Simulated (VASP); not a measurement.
# Si (a cell with a defect) in VASP: single point with PBEsol

Aim: the single point of Si (a cell with a defect) with PBEsol.

Program: VASP 6.6.1. These are calculated values, not measurements. Logs are shortened: lines on timing, memory, paths and dates and some standing lists are left out, and cuts for length are marked.

### 1 The cell of the first run

The cell holds a defect, 17 atoms: a = 7.679 Å, b = 7.679 Å, c = 7.679 Å, α = 60.00°, β = 60.00°, γ = 60.00°.

### 2 Single point, PBEsol

INCAR reads:

```
SYSTEM = Si
  ALGO = Normal
  EDIFF = 1E-6
  ENCUT = 400
  GGA = PS
  GGA_COMPAT = .FALSE.
  ISIF = 2
  ISMEAR = 0
  LASPH = .TRUE.
  LCHARG = .TRUE.
  LELF = .TRUE.
  LREAL = .FALSE.
  LVHAR = .TRUE.
  LWAVE = .FALSE.
  NBANDS = 48
  NELM = 120
  PREC = Accurate
  SIGMA = 0.05
```

KPOINTS reads:

```
k-points
0
G
  2 2 2
  0 0 0
```

POSCAR reads:

```
Si
1.0
    0.0000000000      5.4300000000      5.4300000000
    5.4300000000      0.0000000000      5.4300000000
    5.4300000000      5.4300000000      0.0000000000
Si
17
Direct
   -0.0088139042     -0.0081444751      0.0253153775
    0.1222126151      0.1226601289      0.1346746777
    0.0008019337      0.0015118785      0.5072085635
    0.1153415285      0.1160435543      0.6527973297
    0.0180793738      0.4939924494     -0.0058922652
    0.1221908840      0.6206667587      0.1346483425
    0.0008209945      0.4906959484      0.5071790055
    0.1655870166      0.6075094843      0.6196599448
    0.4935388582      0.0185219153     -0.0059681400
    0.6199932781      0.1227129834      0.1347249540
    0.4900183241      0.0014711786      0.5072658379
    0.6068434622      0.1661480663      0.6196018416
    0.4935137201      0.4940540516     -0.0059433702
    0.6512177716      0.6516433702      0.0456371087
    0.5239904236      0.5245843462      0.4270298343
    0.6067899632      0.6076188766      0.6196214549
    0.7883687845      0.7887757827      0.6342076427
```

Potentials or basis: VASP PAW PBE potentials, release 64 (Si).

The run is started by

```console
$ cat potpaw_PBE.64/Si/POTCAR > POTCAR
$ mpirun -np 1 vasp_std > vasp.out
```

OUTCAR:

```text
SYSTEM = Si
   EDIFF = 1E-6
   ENCUT = 400
   GGA = PS
   ISIF = 2
   ISMEAR = 0
   LASPH = .TRUE.
   LREAL = .FALSE.
   NELM = 120
   PREC = Accurate

 ion  position               nearest neighbor table
   1  0.991  0.992  0.025-   6 2.33   2 2.33  10 2.33   4 2.34
   2  0.122  0.123  0.135-   1 2.33   9 2.33   5 2.33   3 2.34
   3  0.001  0.002  0.507-   2 2.34   4 2.35  17 2.40  12 2.48   8 2.48
   4  0.115  0.116  0.653-   1 2.34   7 2.35   3 2.35  11 2.35
   5  0.018  0.494  0.994-   6 2.33   2 2.33  14 2.35   8 2.35
   6  0.122  0.621  0.135-   1 2.33  13 2.33   5 2.33   7 2.34
   7  0.001  0.491  0.507-   6 2.34   4 2.35  17 2.40  16 2.48   8 2.48
   8  0.166  0.608  0.620-  15 2.30   5 2.35  17 2.48   3 2.48   7 2.48
   9  0.494  0.019  0.994-   2 2.33  10 2.33  14 2.35  12 2.35
  10  0.620  0.123  0.135-   1 2.33   9 2.33  13 2.33  11 2.34
  11  0.490  0.001  0.507-  10 2.34   4 2.35  17 2.40  12 2.48  16 2.48
  12  0.607  0.166  0.620-  15 2.30   9 2.35  17 2.48  11 2.48   3 2.48
  13  0.494  0.494  0.994-   6 2.33  10 2.33  14 2.35  16 2.35
  14  0.651  0.652  0.046-   5 2.35   9 2.35  13 2.35  15 2.39  17 2.58
  15  0.524  0.525  0.427-   8 2.30  16 2.30  12 2.30  14 2.39
  16  0.607  0.608  0.620-  15 2.30  13 2.35  17 2.48  11 2.48   7 2.48
  17  0.788  0.789  0.634-   7 2.40   3 2.40  11 2.40   8 2.48  16 2.48  12 2.48  14 2.58

  LATTYP: Found a face centered cubic cell.
 ALAT       =    10.8600000000

  Lattice vectors:

 A1 = (   0.0000000000,   5.4300000000,   5.4300000000)
 A2 = (   5.4300000000,   0.0000000000,   5.4300000000)
 A3 = (   5.4300000000,   5.4300000000,   0.0000000000)

Analysis of symmetry for initial positions (statically):
=====================================================================
 Subroutine PRICEL returns:
 Original cell was already a primitive cell.

 Routine SETGRP: Setting up the symmetry group for a
 face centered cubic supercell.

 Subroutine GETGRP returns: Found  1 space group operations
 (whereof  1 operations were pure point group operations)
 out of a pool of 48 trial point group operations.

The static configuration has the point symmetry C_1 .

Analysis of symmetry for dynamics (positions and initial velocities):
=====================================================================
 Subroutine PRICEL returns:
 Original cell was already a primitive cell.

 Routine SETGRP: Setting up the symmetry group for a
 face centered cubic supercell.

 Subroutine GETGRP returns: Found  1 space group operations
 (whereof  1 operations were pure point group operations)
 out of a pool of 48 trial point group operations.

The dynamic configuration has the point symmetry C_1 .

 Subroutine INISYM returns: Found  1 space group operations
 (whereof  1 operations are pure point group operations),
 and found     1 'primitive' translations

----------------------------------------------------------------------------------------

                                     Primitive cell

  volume of cell :     320.2060

  direct lattice vectors                    reciprocal lattice vectors
     0.000000000  5.430000000  5.430000000    -0.092081031  0.092081031  0.092081031
     5.430000000  0.000000000  5.430000000     0.092081031 -0.092081031  0.092081031
     5.430000000  5.430000000  0.000000000     0.092081031  0.092081031 -0.092081031

  length of vectors
     7.679179644  7.679179644  7.679179644     0.159489025  0.159489025  0.159489025

  position of ions in fractional coordinates (direct lattice)
     0.991186096  0.991855525  0.025315378
     0.122212615  0.122660129  0.134674678
     0.000801934  0.001511878  0.507208564
     0.115341528  0.116043554  0.652797330
     0.018079374  0.493992449  0.994107735
     0.122190884  0.620666759  0.134648343
[... 9 lines left out ...]
     0.606789963  0.607618877  0.619621455
     0.788368785  0.788775783  0.634207643

  ion indices of the primitive-cell ions
   primitive index   ion index
                 1           1
                 2           2
                 3           3
                 4           4
                 5           5
                 6           6
[... 9 lines left out ...]
                16          16
                17          17

----------------------------------------------------------------------------------------

 KPOINTS: k-points

Automatic generation of k-mesh.
 Grid dimensions read from file:
 generate k-points for:    2    2    2

 Generating k-lattice:

  Cartesian coordinates                     Fractional coordinates (reciprocal lattice)
    -0.046040516  0.046040516  0.046040516     0.500000000  0.000000000  0.000000000
     0.046040516 -0.046040516  0.046040516     0.000000000  0.500000000  0.000000000
     0.046040516  0.046040516 -0.046040516     0.000000000  0.000000000  0.500000000

  Length of vectors
     0.079744512  0.079744512  0.079744512

  Shift w.r.t. Gamma in fractional coordinates (k-lattice)
     0.000000000  0.000000000  0.000000000

 Subroutine IBZKPT returns following result:
 ===========================================

 Found      8 irreducible k-points:

 Following reciprocal coordinates:
            Coordinates               Weight
  0.000000  0.000000  0.000000      1.000000
  0.500000  0.000000  0.000000      1.000000
  0.000000  0.500000  0.000000      1.000000
  0.000000  0.000000  0.500000      1.000000
  0.500000  0.500000  0.500000      1.000000
  0.500000  0.500000  0.000000      1.000000
  0.000000  0.500000  0.500000      1.000000
  0.500000  0.000000  0.500000      1.000000
   k-points           NKPTS =      8   k-points in BZ     NKDIM =      8   number of bands    NBANDS=     48
   number of dos      NEDOS =    301   number of ions     NIONS =     17
   total plane-waves  NPLWV = 125000
   dimension x,y,z NGX =    50 NGY =   50 NGZ =   50
   dimension x,y,z NGXF=   100 NGYF=  100 NGZF=  100
   ions per type =              17
   NGX,Y,Z   is equivalent  to a cutoff of  10.82, 10.82, 10.82 a.u.
   NGXF,Y,Z  is equivalent  to a cutoff of  21.65, 21.65, 21.65 a.u.
 SYSTEM =  Si
   PREC   = accura    normal or accurate (medium, high low for compatibility)
   ISTART =      0    job   : 0-new  1-cont  2-samecut
   ICHARG =      2    charge: 1-file 2-atom 10-const
   ISPIN  =      1    spin polarized calculation?
   LNONCOLLINEAR =      F non collinear calculations
   LSORBIT =      F    spin-orbit coupling
   LASPH  =      T    aspherical Exc in radial PAW
   ENCUT  =  400.0 eV  29.40 Ry    5.42 a.u.  12.52 12.52 12.52*2*pi/ulx,y,z
   NELM   =    120;   NELMIN=  2; NELMDL= -5     # of ELM steps
   EDIFF  = 0.1E-05   stopping-criterion for ELM
   LREAL  =      F    real-space projection
   EDIFFG = 0.1E-04   stopping-criterion for IOM
   NSW    =      0    number of steps for IOM
   IBRION =     -1    ionic relax: 0-MD 1-quasi-New 2-CG
   NFREE  =      0    steps in history (QN), initial steepest desc. (CG)
   ISIF   =      2    stress and relaxation
   ISYM   =      2    0-nonsym 1-usesym 2-fastsym
   POTIM  = 0.5000    time-step for ionic-motion
   TEBEG  =    0.0;   TEEND  =   0.0 temperature during run
   PSTRESS=    0.0 pullay stress
   NELECT =      68.0000    total number of electrons
   NUPDOWN=      -1.0000    fix difference up-down
   EMIN   =  10.00;   EMAX   =-10.00  energy-range for DOS
   EFERMI =   0.00;   METHOD = LEGACY
   ISMEAR =     0;   SIGMA  =   0.05  broadening in eV -4-tet -1-fermi 0-gaus
   EFERMI_NEDOS =   21; number of points for ismear=-14 and -15
   IALGO  =     38    algorithm
   IMIX   =      4    mixing-type and parameters
     AMIX     =   0.40;   BMIX     =  1.00
     AMIX_MAG =   1.60;   BMIX_MAG =  1.00
  volume/ion in A,a.u.               =      18.84       127.11
  Fermi-wavevector in a.u.,A,eV,Ry     =   0.976715  1.845724 12.979587  0.953973
  Thomas-Fermi vector in A             =   2.107356
   LORBIT       =      0    0 simple, 1 ext, 2 COOP (PROOUT), +10 PAW based schemes
   GGA     = PS    functional components
   LHFCALC =     F    Hartree Fock is set to
   AEXX    =    0.0000 exact exchange contribution
   IVDW    =     0    specifies the selected vdW correction
   LEPSILON=     F    determine dielectric tensor
   LRPA    =     F    only Hartree local field effects (RPA)
 non-spin polarized calculation
 Gauss-broadening in eV      SIGMA  =   0.05
  energy-cutoff  :      400.00
  volume of cell :      320.21
 maximum number of plane-waves:      5817
   NGX = 25   NGY = 25   NGZ = 25

 number of electron      68.0000000 magnetization

 Free energy of the ion-electron system (eV)
  ---------------------------------------------------
  ext. energy  EPLUGINS =         0.00000000
  ---------------------------------------------------
  free energy    TOTEN  =       -93.66486740 eV

  energy without entropy =      -93.65434363  energy(sigma->0) =      -93.65960552

 E-fermi :   6.6766     XC(G=0):  -9.8255

 val. band max:        6.6026021700   @ k =   0.0000   0.0000   0.0000
 cond. band min:       6.6907350964   @ k =   0.5000   0.0000   0.5000
 fundamental gap:      0.0881329264
 Fermi energy:         6.6766346812

 k-point     1 :       0.0000    0.0000    0.0000
  band No.  band energies     occupation
      1      -6.2981      2.00000
      2      -3.9100      2.00000
      3      -3.6383      2.00000
      4      -3.6382      2.00000
      5      -3.4579      2.00000
      6      -2.8077      2.00000
[... 38 lines left out ...]
     45       8.3196      0.00000
     46       8.8025      0.00000

 k-point     2 :       0.5000    0.0000    0.0000
  band No.  band energies     occupation
      1      -5.8335      2.00000
      2      -5.0473      2.00000
      3      -3.6688      2.00000
      4      -3.4379      2.00000
      5      -3.2596      2.00000
      6      -3.0642      2.00000
[... 286 lines left out ...]
 k-point     8 :       0.5000    0.0000    0.5000
  band No.  band energies     occupation
      1      -5.7006      2.00000
      2      -4.7714      2.00000
      3      -4.0945      2.00000
      4      -3.8970      2.00000
      5      -3.8523      2.00000
      6      -3.6982      2.00000
[... 38 lines left out ...]
     45      10.1829      0.00000
     46      10.2904      0.00000
 [bands above 46 left out]

------------------------ aborting loop because EDIFF is reached ----------------------------------------

  FORCE on cell =-STRESS in cart. coord.  units (eV):
  Direction    XX          YY          ZZ          XY          YZ          ZX
  --------------------------------------------------------------------------------------
  -------------------------------------------------------------------------------------
  Total        4.8599789      4.8498801      4.8566400     -0.9164900      0.9150753      0.9192055
  in kB       24.3173072     24.2667769     24.3006009     -4.5857339      4.5786550      4.5993211
  external PRESSURE =      24.2948950 kB  Pullay stress =       0.0000000 kB

 VOLUME and BASIS-vectors are now :
 -----------------------------------------------------------------------------
  energy-cutoff  :      400.00
  volume of cell :      320.21
      direct lattice vectors                 reciprocal lattice vectors
     0.000000000  5.430000000  5.430000000    -0.092081031  0.092081031  0.092081031
     5.430000000  0.000000000  5.430000000     0.092081031 -0.092081031  0.092081031
     5.430000000  5.430000000  0.000000000     0.092081031  0.092081031 -0.092081031

 POSITION                                       TOTAL-FORCE (eV/Angst)
 -----------------------------------------------------------------------------------
      5.52324      5.51960     10.76792         0.001759      0.002751     -0.002043
      1.39733      1.39490      1.32966        -0.000004     -0.001548     -0.004096
      2.76235      2.75850      0.01256        -0.002700     -0.001725      0.002890
      4.17481      4.17099      1.25642        -0.001825     -0.000982      0.001560
      8.08038      5.49618      2.78055         0.000500      0.004861     -0.000307
      4.10136      1.39464      4.03372         0.004134     -0.001147      0.000118
[... 9 lines left out ...]
      6.66392      6.65941      6.59424         0.003421      0.006018      0.002398
      7.72680      7.72459      8.56389        -0.001587     -0.004140      0.002480
 -----------------------------------------------------------------------------------
    total drift:                               -0.000051     -0.000003      0.000037

  FREE ENERGIE OF THE ION-ELECTRON SYSTEM (eV)
  ---------------------------------------------------
  free  energy   TOTEN  =       -93.6648674030 eV

  energy  without entropy=      -93.6543436293  energy(sigma->0) =      -93.65960552
```

Wall time 97 s (1 thread of Intel Xeon (Emerald Rapids), shared host); peak memory 0.34 GiB.

What came out:

```
Free energy            : -93.6649 eV
Pressure               : 2.4 GPa
Largest force          : 0.015 eV/Å
Band gap on the k mesh : zero (bands 34 and 35 overlap by 0.09 eV)
```

Forces on the atoms (eV/Å):
```
Si   0.002  0.003 -0.002
Si   0.000 -0.002 -0.004
Si  -0.003 -0.002  0.003
Si  -0.002 -0.001  0.002
Si   0.001  0.005  0.000
Si   0.004 -0.001  0.000
Si  -0.003 -0.002  0.002
Si   0.005 -0.002 -0.006
Si   0.006  0.001 -0.002
Si  -0.001  0.004  0.001
Si  -0.002 -0.003  0.002
Si  -0.002  0.005 -0.004
Si   0.002  0.001 -0.006
Si   0.001  0.000 -0.001
Si  -0.009 -0.008  0.009
Si   0.003  0.006  0.002
Si  -0.002 -0.004  0.002
```

Caveat: the k points lie up to 0.50 Å⁻¹ apart; the PAW data sets were made with another functional, which shifts forces and pressure a little.

The gap in the log of VASP goes by the Fermi energy; the results here count the filled bands.